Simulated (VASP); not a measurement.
# SrAl2O2 (P-3m1) in VASP: further runs, part 2 of 2

VASP 6.6.1. Earlier steps stand in the parts before.

## 4. Single point, PBE

File INCAR:

```
SYSTEM = SrAl2O2
ALGO = Normal ; EDIFF = 1E-6
ENCUT = 520 ; GGA = PE
ISIF = 2 ; ISMEAR = 0
LASPH = .TRUE. ; LCHARG = .FALSE.
LREAL = .FALSE. ; LWAVE = .FALSE.
NBANDS = 22 ; NELM = 60
PREC = Accurate ; SIGMA = 0.1
```

File KPOINTS:

```
k-points
0
G
  6 6 4
  0 0 0
```

File POSCAR:

```
SrAl2O2
1.0
    3.0708876433      0.0000000000      0.0000000000
   -1.5354438217      2.6594667113      0.0000000000
    0.0000000000      0.0000000000      8.2728451208
Sr Al O
1 2 2
Direct
    0.0000000000      0.0000000000      0.0000000000
    0.3333333333      0.6666666667      0.6301259207
    0.6666666667      0.3333333333      0.3698740793
    0.3333333333      0.6666666667      0.2405586759
    0.6666666667      0.3333333333      0.7594413241
```

Potentials or basis: VASP PAW PBE potentials, release 64 (Sr_sv, Al, O).

Command:

```
cat potpaw_PBE.64/Sr_sv/POTCAR potpaw_PBE.64/Al/POTCAR potpaw_PBE.64/O/POTCAR > POTCAR
mpirun -np 1 vasp_std > vasp.out
```

OUTCAR:

```text
SYSTEM = SrAl2O2
   EDIFF = 1E-6
   ENCUT = 520
   GGA = PE
   ISIF = 2
   ISMEAR = 0
   LASPH = .TRUE.
   LREAL = .FALSE.
   NELM = 60
   PREC = Accurate

 ion  position               nearest neighbor table
   1  0.000  0.000  0.000-   4 2.67   5 2.67   5 2.67   4 2.67   5 2.67   4 2.67   2 3.54   3 3.54
                             2 3.54   3 3.54   3 3.54   2 3.54
   2  0.333  0.667  0.630-   5 2.07   5 2.07   5 2.07   3 2.79   3 2.79   3 2.79   1 3.54   1 3.54
                             1 3.54
   3  0.667  0.333  0.370-   4 2.07   4 2.07   4 2.07   2 2.79   2 2.79   2 2.79   1 3.54   1 3.54
                             1 3.54
   4  0.333  0.667  0.241-   3 2.07   3 2.07   3 2.07   1 2.67   1 2.67   1 2.67
   5  0.667  0.333  0.759-   2 2.07   2 2.07   2 2.07   1 2.67   1 2.67   1 2.67

  LATTYP: Found a hexagonal cell.
 ALAT       =     3.0708876433
 C/A-ratio  =     2.6939589076

  Lattice vectors:

 A1 = (   3.0708876433,   0.0000000000,   0.0000000000)
 A2 = (  -1.5354438217,   2.6594667113,   0.0000000000)
 A3 = (   0.0000000000,   0.0000000000,   8.2728451208)

Analysis of symmetry for initial positions (statically):
=====================================================================
 Subroutine PRICEL returns:
 Original cell was already a primitive cell.

 Routine SETGRP: Setting up the symmetry group for a
 hexagonal supercell.

 Subroutine GETGRP returns: Found 12 space group operations
 (whereof 12 operations were pure point group operations)
 out of a pool of 24 trial point group operations.

The static configuration has the point symmetry D_3d.

Analysis of symmetry for dynamics (positions and initial velocities):
=====================================================================
 Subroutine PRICEL returns:
 Original cell was already a primitive cell.

 Routine SETGRP: Setting up the symmetry group for a
 hexagonal supercell.

 Subroutine GETGRP returns: Found 12 space group operations
 (whereof 12 operations were pure point group operations)
 out of a pool of 24 trial point group operations.

The dynamic configuration has the point symmetry D_3d.

 Subroutine INISYM returns: Found 12 space group operations
 (whereof 12 operations are pure point group operations),
 and found     1 'primitive' translations

----------------------------------------------------------------------------------------

                                     Primitive cell

  volume of cell :      67.5637

  direct lattice vectors                    reciprocal lattice vectors
     3.070887643  0.000000000  0.000000000     0.325638746  0.188007617  0.000000000
    -1.535443822  2.659466711  0.000000000     0.000000000  0.376015235  0.000000000
     0.000000000  0.000000000  8.272845121     0.000000000  0.000000000  0.120877399

  length of vectors
     3.070887643  3.070887643  8.272845121     0.376015235  0.376015235  0.120877399

  position of ions in fractional coordinates (direct lattice)
     0.000000000  0.000000000  0.000000000
     0.333333333  0.666666667  0.630125921
     0.666666667  0.333333333  0.369874079
     0.333333333  0.666666667  0.240558676
     0.666666667  0.333333333  0.759441324
[... 31 lines left out ...]
 ===========================================

 Found     24 irreducible k-points:

 Following reciprocal coordinates:
            Coordinates               Weight
  0.000000  0.000000  0.000000      1.000000
  0.166667  0.000000  0.000000      6.000000
  0.333333 -0.000000  0.000000      6.000000
  0.500000 -0.000000  0.000000      3.000000
  0.166667  0.166667  0.000000      6.000000
  0.333333  0.166667  0.000000     12.000000
[... 16 lines left out ...]
  0.333333  0.166667  0.500000     12.000000
  0.333333  0.333333  0.500000      2.000000
   k-points           NKPTS =     24   k-points in BZ     NKDIM =     24   number of bands    NBANDS=     22
   number of dos      NEDOS =    301   number of ions     NIONS =      5
   total plane-waves  NPLWV =  36864
   dimension x,y,z NGX =    24 NGY =   24 NGZ =   64
   dimension x,y,z NGXF=    48 NGYF=   48 NGZF=  128
   ions per type =               1   2   2
   NGX,Y,Z   is equivalent  to a cutoff of  12.99, 12.99, 12.86 a.u.
   NGXF,Y,Z  is equivalent  to a cutoff of  25.99, 25.99, 25.72 a.u.
 SYSTEM =  SrAl2O2
   PREC   = accura    normal or accurate (medium, high low for compatibility)
   ISTART =      0    job   : 0-new  1-cont  2-samecut
   ICHARG =      2    charge: 1-file 2-atom 10-const
   ISPIN  =      1    spin polarized calculation?
   LNONCOLLINEAR =      F non collinear calculations
   LSORBIT =      F    spin-orbit coupling
   LASPH  =      T    aspherical Exc in radial PAW
   ENCUT  =  520.0 eV  38.22 Ry    6.18 a.u.   5.71  5.71 15.38*2*pi/ulx,y,z
   NELM   =     60;   NELMIN=  2; NELMDL= -5     # of ELM steps
   EDIFF  = 0.1E-05   stopping-criterion for ELM
   LREAL  =      F    real-space projection
   EDIFFG = 0.1E-04   stopping-criterion for IOM
   NSW    =      0    number of steps for IOM
   IBRION =     -1    ionic relax: 0-MD 1-quasi-New 2-CG
   NFREE  =      0    steps in history (QN), initial steepest desc. (CG)
   ISIF   =      2    stress and relaxation
   ISYM   =      2    0-nonsym 1-usesym 2-fastsym
   POTIM  = 0.5000    time-step for ionic-motion
   TEBEG  =    0.0;   TEEND  =   0.0 temperature during run
   PSTRESS=    0.0 pullay stress
   NELECT =      28.0000    total number of electrons
   NUPDOWN=      -1.0000    fix difference up-down
   EMIN   =  10.00;   EMAX   =-10.00  energy-range for DOS
   EFERMI =   0.00;   METHOD = LEGACY
   ISMEAR =     0;   SIGMA  =   0.10  broadening in eV -4-tet -1-fermi 0-gaus
   EFERMI_NEDOS =   21; number of points for ismear=-14 and -15
   IALGO  =     38    algorithm
   IMIX   =      4    mixing-type and parameters
     AMIX     =   0.40;   BMIX     =  1.00
     AMIX_MAG =   1.60;   BMIX_MAG =  1.00
  volume/ion in A,a.u.               =      13.51        91.19
  Fermi-wavevector in a.u.,A,eV,Ry     =   1.220552  2.306509 20.269250  1.489748
  Thomas-Fermi vector in A             =   2.355766
   LORBIT       =      0    0 simple, 1 ext, 2 COOP (PROOUT), +10 PAW based schemes
   GGA     = PE    functional components
   LHFCALC =     F    Hartree Fock is set to
   AEXX    =    0.0000 exact exchange contribution
   IVDW    =     0    specifies the selected vdW correction
   LEPSILON=     F    determine dielectric tensor
   LRPA    =     F    only Hartree local field effects (RPA)
 non-spin polarized calculation
 Gauss-broadening in eV      SIGMA  =   0.10
  energy-cutoff  :      520.00
  volume of cell :       67.56
 maximum number of plane-waves:      1832
 NGX is ok and might be reduce to    24

 number of electron      28.0000004 magnetization

 Free energy of the ion-electron system (eV)
  ---------------------------------------------------
  ext. energy  EPLUGINS =         0.00000000
  ---------------------------------------------------
  free energy    TOTEN  =       -26.37548732 eV

  energy without entropy =      -26.36681893  energy(sigma->0) =      -26.37115312

 E-fermi :   8.0407     XC(G=0): -10.7439

 val. band max:        7.7975405546   @ k =   0.0000   0.1667   0.2500
 cond. band min:       8.0611341858   @ k =   0.1667   0.0000   0.0000
 fundamental gap:      0.2635936312
 Fermi energy:         8.0407203567

 k-point     1 :       0.0000    0.0000    0.0000
  band No.  band energies     occupation
      1     -28.6330      2.00000
      2     -13.6236      2.00000
      3     -13.1692      2.00000
      4     -10.0186      2.00000
      5      -9.3683      2.00000
      6      -9.3683      2.00000
[... 589 lines left out ...]
     21      13.4277      0.00000
     22      13.9661      0.00000

------------------------ aborting loop because EDIFF is reached ----------------------------------------

  FORCE on cell =-STRESS in cart. coord.  units (eV):
  Direction    XX          YY          ZZ          XY          YZ          ZX
  --------------------------------------------------------------------------------------
  -------------------------------------------------------------------------------------
  Total        0.1554989      0.1554989      0.1957719     -0.0000000      0.0000000      0.0000000
  in kB        3.6874353      3.6874353      4.6424531     -0.0000000      0.0000000      0.0000000
  external PRESSURE =       4.0057746 kB  Pullay stress =       0.0000000 kB

 VOLUME and BASIS-vectors are now :
 -----------------------------------------------------------------------------
  energy-cutoff  :      520.00
  volume of cell :       67.56
      direct lattice vectors                 reciprocal lattice vectors
     3.070887643  0.000000000  0.000000000     0.325638746  0.188007617  0.000000000
    -1.535443822  2.659466711  0.000000000     0.000000000  0.376015235  0.000000000
     0.000000000  0.000000000  8.272845121     0.000000000  0.000000000  0.120877399

 POSITION                                       TOTAL-FORCE (eV/Angst)
 -----------------------------------------------------------------------------------
      0.00000      0.00000      0.00000        -0.000000      0.000000      0.000000
     -0.00000      1.77298      5.21293        -0.000000     -0.000000     -0.017459
      1.53544      0.88649      3.05991         0.000000      0.000000      0.017459
     -0.00000      1.77298      1.99010        -0.000000     -0.000000      0.017608
      1.53544      0.88649      6.28274         0.000000      0.000000     -0.017608
 -----------------------------------------------------------------------------------
    total drift:                               -0.000000      0.000000      0.000000

  FREE ENERGIE OF THE ION-ELECTRON SYSTEM (eV)
  ---------------------------------------------------
  free  energy   TOTEN  =       -26.3754873156 eV

  energy  without entropy=      -26.3668189310  energy(sigma->0) =      -26.37115312
```

OSZICAR:

```text
N       E                     dE             d eps       ncg     rms          rms(c)
DAV:   1     0.124290004857E+03    0.12429E+03   -0.14144E+04  1056   0.120E+03
DAV:   2    -0.207819818408E+02   -0.14507E+03   -0.13899E+03  1372   0.243E+02
DAV:   3    -0.288349460793E+02   -0.80530E+01   -0.79258E+01  1556   0.526E+01
DAV:   4    -0.290359130165E+02   -0.20097E+00   -0.20059E+00  1436   0.708E+00
DAV:   5    -0.290395477895E+02   -0.36348E-02   -0.36336E-02  1458   0.831E-01    0.193E+01
DAV:   6    -0.265438760172E+02    0.24957E+01   -0.12174E+01  1188   0.204E+01    0.149E+01
DAV:   7    -0.264080256140E+02    0.13585E+00   -0.91361E-01  1328   0.597E+00    0.665E+00
DAV:   8    -0.263758276922E+02    0.32198E-01   -0.12082E-01  1274   0.232E+00    0.170E+00
DAV:   9    -0.263751832958E+02    0.64440E-03   -0.15414E-02  1652   0.701E-01    0.353E-01
DAV:  10    -0.263754658395E+02   -0.28254E-03   -0.93196E-04  1266   0.204E-01    0.854E-02
DAV:  11    -0.263754874710E+02   -0.21632E-04   -0.63873E-05  1544   0.554E-02    0.262E-02
DAV:  12    -0.263754873156E+02    0.15538E-06   -0.62388E-06  1350   0.161E-02
   1 F= -.26375487E+02 E0= -.26371153E+02  d E =-.866838E-02
```

stdout:

```text
POSCAR found type information on POSCAR SrAlO
 POSCAR found :  3 types and       5 ions
 scaLAPACK will be used
 LDA part: xc-table for (Slater+PW92), standard interpolation
 POSCAR, INCAR and KPOINTS ok, starting setup
 FFT: planning ... GRIDC
 FFT: planning ... GRID_SOFT
 FFT: planning ... GRID
 WAVECAR not read
 entering main loop
```

Run time: 64 s. Hardware: 1 thread of Intel Xeon 8259CL, shared host; peak memory 0.2 GiB.

What came out:

| Property | Result |
| --- | --- |
| Free energy | -26.3755 eV |
| Pressure | 0.4 GPa |
| Largest force | 0.018 eV/Å |
| Band gap on the k mesh | zero (bands 14 and 15 overlap by 2.28 eV) |

Forces on the atoms (eV/Å):
```
Sr   0.000  0.000  0.000
Al   0.000  0.000 -0.017
Al   0.000  0.000  0.017
O    0.000  0.000  0.018
O    0.000  0.000 -0.018
```

Caveat: the k points lie up to 0.39 Å⁻¹ apart, too coarse for converged energies and pressures of a metal.

## 5. Single point, PBE

This run uses another cell than the first one, of 17.61 Å³/atom.

File INCAR:

```
ALGO = Normal
EDIFF = 1E-7
ENCUT = 520
GGA = PE
ISIF = 2
ISMEAR = 0
LASPH = T
LCHARG = F
LREAL = F
LWAVE = F
NBANDS = 22
NELM = 100
PREC = Accurate
SIGMA = 0.1
```

File KPOINTS:

```
k-points
0
Gamma
  6 6 4
```

File POSCAR:

```
SrAl2O2
1.0
    3.9379397600      0.0000000000      0.0000000000
   -1.9689698800      3.4103558700      0.0000000000
    0.0000000000      0.0000000000      6.5568688900
Sr Al O
1 2 2
Direct
    0.0000000000      0.0000000000      0.0000000000
    0.3333333300      0.6666666700      0.6194559900
    0.6666666700      0.3333333300      0.3805440100
    0.3333333300      0.6666666700      0.2381086100
    0.6666666700      0.3333333300      0.7618913900
```

Command:

```
cat potpaw_PBE.64/Sr_sv/POTCAR potpaw_PBE.64/Al/POTCAR potpaw_PBE.64/O/POTCAR > POTCAR
mpirun -np 1 vasp_std > vasp.out
```

Wall time 1.9 min (1 thread of Intel Xeon 8259CL, shared host); peak memory 0.22 GiB.

Results (log left out):

```
Free energy            : -23.6174 eV
Pressure               : -3.8 GPa
Largest force          : 0.805 eV/Å
Band gap on the k mesh : zero (bands 14 and 15 overlap by 0.11 eV)
```

Forces on the atoms (eV/Å):
```
Sr   0.000  0.000  0.000
Al   0.000  0.000 -0.179
Al   0.000  0.000  0.179
O    0.000  0.000 -0.805
O    0.000  0.000  0.805
```

Stress tensor (GPa, compression positive):
```
-7.01  0.00  0.00
 0.00 -7.01  0.00
 0.00  0.00  2.63
```

Levels at points of the mesh, in eV from the Fermi level:
| k point | band 11 | band 12 | band 13 | band 14 | band 15 | band 16 | band 17 | band 18 |
| --- | --- | --- | --- | --- | --- | --- | --- | --- |
| (0.00, 0.00, 0.00) | -3.56 | -3.56 | -3.38 | -1.22 | 1.55 | 2.80 | 2.87 | 2.87 |
| (0.50, 0.00, 0.00) | -4.18 | -4.10 | -0.88 | -0.75 | -0.08 | 2.42 | 2.85 | 3.19 |
| (0.00, 0.00, 0.50) | -3.75 | -3.75 | -2.23 | -1.71 | 1.63 | 2.58 | 2.84 | 2.84 |
| (0.50, 0.00, 0.50) | -3.88 | -3.81 | -1.19 | -0.70 | 0.60 | 0.69 | 2.37 | 3.00 |

Caveat: the stress differs along the axes, from -7 to 3 GPa.

## 6. Summary

| spin | cell | k mesh | cutoff (eV) | gap on the mesh (eV) | pressure (GPa) | moment (μB) | largest force (eV/Å) |
| --- | --- | --- | --- | --- | --- | --- | --- |
| collinear, ferromagnetic start | a = 3.071, b = 3.071, c = 8.273 Å, angles 90.0, 90.0, 120.0°, 5 atoms, atomic positions A | 6 × 6 × 2 | 600 | none | -0.2 | 0.17 | 0.07 |
| collinear, ferromagnetic start | a = 3.938, b = 3.938, c = 6.557 Å, angles 90.0, 90.0, 120.0°, 5 atoms, atomic positions B | 6 × 6 × 4 | 600 | none | -3.9 | 0.00 | 0.80 |
| off | a = 3.071, b = 3.071, c = 8.273 Å, angles 90.0, 90.0, 120.0°, 5 atoms, atomic positions A | 6 × 6 × 4 | 520 | none | 0.4 | - | 0.02 |
| off | a = 3.938, b = 3.938, c = 6.557 Å, angles 90.0, 90.0, 120.0°, 5 atoms, atomic positions B | 6 × 6 × 4 | 520 | none | -3.8 | - | 0.80 |

Alike in all rows: task single point; level PBE; potentials or basis VASP PAW PBE potentials, release 64 (Sr_sv, Al, O); smearing gaussian 0.1 eV.

Caveats: some runs use coarse meshes; the stress differs along the axes, from -7 to 3 GPa (at least some runs).

Total energies depend on the potentials used, so only differences within one code and one set of settings carry meaning.

The gap in the log of VASP goes by the Fermi energy; the results here count the filled bands.